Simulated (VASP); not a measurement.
# BP in VASP: single point with PBEsol+D4

Aim: the single point of BP with PBEsol+D4.

Everything below comes from runs of VASP 6.6.1. Logs are shortened: lines on timing, memory, paths and dates and some standing lists are left out, and cuts for length are marked.

### Step 1. The cell of the first run

The cell holds a slab with vacuum, 2 atoms: a = 3.160 Å, b = 3.160 Å, c = 21.320 Å, α = 90.00°, β = 90.00°, γ = 120.00°.

### Step 2. Single point, PBEsol+D4

INCAR

```
SYSTEM = BP
PREC     = Accurate       ! precision mode
ENCUT    = 420            ! plane-wave cutoff, eV
EDIFF    = 1E-6           ! SCF threshold, eV
ISMEAR   = 0              ! smearing method
SIGMA    = 0.04           ! smearing width, eV
LREAL    = .False.        ! projectors in reciprocal space
LASPH    = .True.         ! aspherical terms in the spheres
NELM     = 120            ! most SCF steps
ALGO     = Normal         ! electronic algorithm
ISIF     = 2              ! what is computed and relaxed
LWAVE    = .False.        ! write WAVECAR
LCHARG   = .False.        ! write CHGCAR
LDIPOL   = .True.       
IDIPOL   = 3            
DIPOL    = 0.5 0.5 0.645
GGA      = PS             ! functional
IVDW     = 13             ! dispersion correction
NBANDS   = 11             ! bands
GGA_COMPAT= .False.      
NELMDL   = -8
```

KPOINTS

```
regular mesh
0
Gamma
  12 12 1
  0 0 0
```

POSCAR

```
BP
1.0
    3.1603592422      0.0000000000      0.0000000000
   -1.5801796211      2.7369513888      0.0000000000
    0.0000000000      0.0000000000     21.3200000000
B P
1 1
Direct
    0.3333333333      0.6666666667      0.6455185802
    0.0000000000      0.0000000000      0.6442204892
```

Potentials or basis: VASP PAW PBE potentials, release 64 (B, P).

Started as:

```
> cat potpaw_PBE.64/B/POTCAR potpaw_PBE.64/P/POTCAR > POTCAR
> mpirun -np 1 vasp_std > vasp.out
```

OUTCAR:

```text
SYSTEM = BP
   PREC = Accurate
   ENCUT = 420
   EDIFF = 1E-6
   ISMEAR = 0
   LREAL = .False.
   LASPH = .True.
   NELM = 120
   ISIF = 2
   GGA = PS
   IVDW = 13
   NELMDL = -8

 ion  position               nearest neighbor table
   1  0.333  0.667  0.646-   2 1.82   2 1.82   2 1.82
   2  0.000  0.000  0.644-   1 1.82   1 1.82   1 1.82

  LATTYP: Found a hexagonal cell.
 ALAT       =     3.1603592422
 C/A-ratio  =     6.7460685214

  Lattice vectors:

 A1 = (   3.1603592422,   0.0000000000,   0.0000000000)
 A2 = (  -1.5801796211,   2.7369513888,   0.0000000000)
 A3 = (   0.0000000000,   0.0000000000,  21.3200000000)

Analysis of symmetry for initial positions (statically):
=====================================================================
 Subroutine PRICEL returns:
 Original cell was already a primitive cell.

 Routine SETGRP: Setting up the symmetry group for a
 hexagonal supercell.

 Subroutine GETGRP returns: Found  6 space group operations
 (whereof  6 operations were pure point group operations)
 out of a pool of 24 trial point group operations.

The static configuration has the point symmetry C_3v.

Analysis of symmetry for dynamics (positions and initial velocities):
=====================================================================
 Subroutine PRICEL returns:
 Original cell was already a primitive cell.

 Routine SETGRP: Setting up the symmetry group for a
 hexagonal supercell.

 Subroutine GETGRP returns: Found  6 space group operations
 (whereof  6 operations were pure point group operations)
 out of a pool of 24 trial point group operations.

The dynamic configuration has the point symmetry C_3v.

 Subroutine INISYM returns: Found  6 space group operations
 (whereof  6 operations are pure point group operations),
 and found     1 'primitive' translations

----------------------------------------------------------------------------------------

                                     Primitive cell

  volume of cell :     184.4127

  direct lattice vectors                    reciprocal lattice vectors
     3.160359242  0.000000000  0.000000000     0.316419724  0.182685013  0.000000000
    -1.580179621  2.736951389  0.000000000     0.000000000  0.365370026  0.000000000
     0.000000000  0.000000000 21.320000000     0.000000000  0.000000000  0.046904315

  length of vectors
     3.160359242  3.160359242 21.320000000     0.365370026  0.365370026  0.046904315

[... 89 lines left out ...]
   ISMEAR =     0;   SIGMA  =   0.04  broadening in eV -4-tet -1-fermi 0-gaus
   EFERMI_NEDOS =   21; number of points for ismear=-14 and -15
   IALGO  =     38    algorithm
   IMIX   =      4    mixing-type and parameters
     AMIX     =   0.40;   BMIX     =  1.00
     AMIX_MAG =   1.60;   BMIX_MAG =  1.00
  volume/ion in A,a.u.               =      92.21       622.24
  Fermi-wavevector in a.u.,A,eV,Ry     =   0.575230  1.087026  4.502020  0.330889
  Thomas-Fermi vector in A             =   1.617240
   LORBIT       =      0    0 simple, 1 ext, 2 COOP (PROOUT), +10 PAW based schemes
   GGA     = PS    functional components
   LHFCALC =     F    Hartree Fock is set to
   AEXX    =    0.0000 exact exchange contribution
   IVDW    =    13    specifies the selected vdW correction
   LEPSILON=     F    determine dielectric tensor
   LRPA    =     F    only Hartree local field effects (RPA)
 non-spin polarized calculation
 Gauss-broadening in eV      SIGMA  =   0.04
  energy-cutoff  :      420.00
  volume of cell :      184.41
 maximum number of plane-waves:      3627
 NGX is ok and might be reduce to    24
   NGX = 11   NGY = 11   NGZ = 71

 dipolmoment           0.000000      0.000000     -0.000000 electrons x Angstroem

 number of electron       8.0000001 magnetization

 dipolmoment           0.000000      0.000000      0.000859 electrons x Angstroem

 Free energy of the ion-electron system (eV)
  ---------------------------------------------------
  ext. energy  EPLUGINS =         0.00000000
  ---------------------------------------------------
  free energy    TOTEN  =       -12.69274906 eV

  energy without entropy =      -12.69274906  energy(sigma->0) =      -12.69274906

 E-fermi :  -3.3378     XC(G=0):  -2.0426

 val. band max:       -3.5607569559   @ k =   0.3333   0.3333   0.0000
 cond. band min:      -2.7310106462   @ k =   0.3333   0.3333   0.0000
 fundamental gap:      0.8297463098
 Fermi energy:        -3.3377798964

 k-point     1 :       0.0000    0.0000    0.0000
  band No.  band energies     occupation
      1     -17.4921      2.00000
      2      -7.9457      2.00000
      3      -5.1513      2.00000
      4      -5.1513      2.00000
      5       0.1873      0.00000
      6       1.2174      0.00000
      7       1.2174      0.00000
      8       1.3803      0.00000
      9       1.5795      0.00000
     10       2.4808      0.00000
     11       2.5104      0.00000
[... 239 lines left out ...]
 k-point    19 :       0.3333    0.3333    0.0000
  band No.  band energies     occupation
      1     -13.8659      2.00000
      2     -11.5326      2.00000
      3     -10.0749      2.00000
      4      -3.5608      2.00000
      5      -2.7310      0.00000
      6       2.7068      0.00000
      7       3.9562      0.00000
      8       5.0137      0.00000
      9       6.3754      0.00000
     10       7.4005      0.00000
     11       7.5054      0.00000

------------------------ aborting loop because EDIFF is reached ----------------------------------------

 vacuum level on the upper side and lower side of the slab       (xc-potential included)        -0.121        -0.131

  DFT-D4 for vdW energy calculation

  Edisp (eV):   -0.14297

  FORCE on cell =-STRESS in cart. coord.  units (eV):
  Direction    XX          YY          ZZ          XY          YZ          ZX
  --------------------------------------------------------------------------------------
  -------------------------------------------------------------------------------------
  Total       1.21535     1.21535    -0.00693     0.00000    -0.00000     0.00000
  in kB      10.55894    10.55894    -0.06025     0.00000    -0.00000     0.00000
  external pressure =        7.02 kB  Pullay stress =        0.00 kB

 VOLUME and BASIS-vectors are now :
 -----------------------------------------------------------------------------
  energy-cutoff  :      420.00
  volume of cell :      184.41
      direct lattice vectors                 reciprocal lattice vectors
     3.160359242  0.000000000  0.000000000     0.316419724  0.182685013  0.000000000
    -1.580179621  2.736951389  0.000000000     0.000000000  0.365370026  0.000000000
     0.000000000  0.000000000 21.320000000     0.000000000  0.000000000  0.046904315

 POSITION                                       TOTAL-FORCE (eV/Angst)
 -----------------------------------------------------------------------------------
     -0.00000      1.82463     13.76246        -0.000000      0.000000     -0.067131
      0.00000      0.00000     13.73478         0.000000      0.000000      0.067131
 -----------------------------------------------------------------------------------
    total drift:                                0.000000     -0.000000     -0.000033

  FREE ENERGIE OF THE ION-ELECTRON SYSTEM (eV)
  ---------------------------------------------------
  free  energy   TOTEN  =       -12.8357231033 eV

  energy  without entropy=      -12.8357231033  energy(sigma->0) =      -12.83572310

 vacuum level on the upper side and lower side of the slab         1.397         1.381
```

OSZICAR:

```text
N       E                     dE             d eps       ncg     rms          rms(c)
DAV:   1     0.419813914818E+02    0.41981E+02   -0.24283E+03   426   0.413E+02
DAV:   2    -0.946129117551E+01   -0.51443E+02   -0.45303E+02   584   0.913E+01
DAV:   3    -0.136426127035E+02   -0.41813E+01   -0.41724E+01   586   0.327E+01
[... 15 lines left out ...]
DAV:  19    -0.126926896681E+02   -0.11784E-03   -0.72388E-06   539   0.797E-03    0.234E-03
DAV:  20    -0.126927326588E+02   -0.42991E-04   -0.31516E-06   508   0.487E-03    0.193E-03
DAV:  21    -0.126927432660E+02   -0.10607E-04   -0.44782E-07   533   0.196E-03    0.553E-04
DAV:  22    -0.126927487788E+02   -0.55128E-05   -0.23615E-07   470   0.123E-03    0.315E-04
DAV:  23    -0.126927490611E+02   -0.28229E-06   -0.40387E-09   590   0.255E-04
   1 F= -.12835723E+02 E0= -.12835723E+02  d E =-.100181E-16
```

Run time: 53 s. Hardware: 1 thread of Intel Xeon 8481C, shared host; peak memory 0.26 GiB.

Results:

| Quantity | Value |
| --- | --- |
| Free energy | -12.8357 eV |
| Largest force | 0.067 eV/Å |
| Band gap on the k mesh | 0.83 eV |
| Dispersion energy per atom | -0.071 eV |

Forces in eV/Å, atoms in the order of the input:
```
B    0.000  0.000 -0.067
P    0.000  0.000  0.067
```

Levels at points of the mesh, in eV from the valence-band top:
| k point | band 1 | band 2 | band 3 | band 4 | band 5 | band 6 | band 7 | band 8 |
| --- | --- | --- | --- | --- | --- | --- | --- | --- |
| (0.00, 0.00, 0.00) | -13.93 | -4.38 | -1.59 | -1.59 | 3.75 | 4.78 | 4.78 | 4.94 |
| (0.50, 0.00, 0.00) | -10.99 | -8.49 | -3.68 | -1.13 | 1.40 | 2.96 | 7.95 | 8.93 |

Caveat: the PAW data sets were made with another functional, which shifts forces and pressure a little.
